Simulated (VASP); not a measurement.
Sb:

```xyz
10
Lattice="9.5365 0.0000 0.0000 0.0000 9.5365 0.0000 0.0000 0.0000 2.9838" Properties=species:S:1:pos:R:3 pbc="T T T"
Sb    1.9831    8.8138    0.0000
Sb    0.7227    1.9831    0.0000
Sb    4.0456    6.7513    0.0000
Sb    8.8138    7.5534    0.0000
Sb    5.4909    2.7852    0.0000
Sb    2.7852    4.0456    0.0000
Sb    6.7513    5.4909    0.0000
Sb    7.5534    0.7227    0.0000
Sb    0.0000    4.7682    0.0000
Sb    4.7682    0.0000    0.0000
```

The cell was built from a structure type or drawn by symmetry, and may not be a known phase.

* Program: VASP 6.6.1
* Task: relaxation of cell and atoms
* Functional: PBE
* Potentials or basis: VASP PAW PBE potentials, release 64 (Sb)
* Cutoff: 500 eV
* k mesh: 2 × 2 × 6
* Occupations: gaussian, width 0.1 eV
* Spin: no spin polarisation

At the start: pressure 13.1 GPa; volume 27.14 Å³/atom.

**Question.** Where does the relaxation end?

**Answer.** Over 16 steps the energy falls by 225.4 meV/atom and the volume is 32.39 Å³/atom (+19.4 %); space group P4/mbm (No. 127, to 0.1 Å) before and after.

Step by step:
```
step  energy change (eV)  largest force (eV/Å)  pressure (GPa)  volume (Å³)
   1              0.0000                0.8453           13.12       271.36
   2             -1.4208                0.0598           -4.78       368.13
   3             -2.0991                0.1653           -0.38       327.24
   4             -2.0990                0.1728           -0.21       326.05
   5             -2.1502                0.1947           -0.09       324.76
   6             -2.1503                0.1931           -0.09       324.82
   7             -2.1654                0.1960           -0.02       323.85
   8             -2.2070                0.1831            0.26       320.95
   9             -2.2196                0.0838            1.31       315.21
  10             -2.2317                0.1095            0.66       318.23
  11             -2.2337                0.0515            0.88       317.09
  12             -2.2409                0.0186            0.76       318.05
  13             -2.2471                0.0887            0.46       320.90
  14             -2.2477                0.0650            0.52       320.27
  15             -2.2519                0.0396            0.33       321.42
  16             -2.2543                0.0246           -0.09       323.95
```

Final structure:
```
CELL_PARAMETERS angstrom
10.29714 0.00000 0.00000
0.00000 10.29714 0.00000
0.00000 0.00000 3.05523
ATOMIC_POSITIONS crystal
Sb 0.19574 0.92447 0.00000
Sb 0.07553 0.19574 0.00000
Sb 0.42447 0.69574 0.00000
Sb 0.92447 0.80426 0.00000
Sb 0.57553 0.30426 0.00000
Sb 0.30426 0.42447 0.00000
Sb 0.69574 0.57553 0.00000
Sb 0.80426 0.07553 0.00000
Sb 0.00000 0.50000 0.00000
Sb 0.50000 0.00000 0.00000
```

Caveat: the volume moved by over 15 % at a fixed basis, so the end points are rough.

Cost: the PBE cell relaxation behind this (10 atoms in its input) needed 30 min of wall time on one MPI rank of Intel Xeon 8259CL. Command: `mpirun -np 1 vasp_std > vasp.out`. The host was shared with other jobs, which can slow a run.
